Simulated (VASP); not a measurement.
Here is a VASP 6.6.1 calculation.

INCAR

```
  PREC = Accurate
  ENCUT = 600
  EDIFF = 1E-6
  ISMEAR = -1
  SIGMA = 0.05
  LREAL = False
  LASPH = True
  NELM = 120
  ALGO = Normal
  ISIF = 2
  LWAVE = False
  LCHARG = False
  NBANDS = 60
  GGA_COMPAT = False
```

Contents of KPOINTS:

```
Automatic mesh
0
Gamma
  4 4 4
```

Contents of POSCAR:

```
ZrO2
1.0
    4.8859538882      0.0000000000      0.4118006199
    0.0000000000      5.0958552268      0.0000000000
   -0.3841838620      0.0000000000      4.5386751751
Zr O
4 8
Direct
    0.2659044840      0.4692470183      0.7499062079
    0.7340955160      0.9692470183      0.7500937921
    0.7340955160      0.5307529817      0.2500937921
    0.2659044840      0.0307529817      0.2499062079
    0.1188828801      0.0886762171      0.7500722632
    0.8811171199      0.5886762171      0.7499277368
    0.8811171199      0.9113237829      0.2499277368
    0.1188828801      0.4113237829      0.2500722632
    0.4508947995      0.7499689776      0.9999870828
    0.5491052005      0.2499689776      0.5000129172
    0.5491052005      0.2500310224      0.0000129172
    0.4508947995      0.7500310224      0.4999870828
```

Potentials or basis: VASP PAW LDA potentials, release 64 (Zr_sv, O).

Command:

```console
$ cat potpaw_LDA.64/Zr_sv/POTCAR potpaw_LDA.64/O/POTCAR > POTCAR
$ mpirun -np 1 vasp_std > vasp.out
```

Question: Predict the pressure.

Answer: 30.9 GPa.

Question: Estimate the largest force.

Answer: 0.049 eV/Å.

Forces in eV/Å, atoms in the order of the input:
```
Zr   0.000 -0.001  0.000
Zr   0.000 -0.001  0.000
Zr   0.000  0.001  0.000
Zr   0.000  0.001  0.000
O    0.045 -0.018  0.004
O   -0.045 -0.018 -0.004
O   -0.045  0.018 -0.004
O    0.045  0.018  0.004
O   -0.006  0.000 -0.001
O    0.006  0.000  0.001
O    0.006  0.000  0.001
O   -0.006  0.000 -0.001
```

Caveat: the cell stands under pressure.

Timing: the LDA single point behind this (12 atoms in its input) took 2 min of wall time on one MPI rank of Intel Xeon 6975P-C (Granite Rapids). The host was shared with other jobs, which can slow a run.
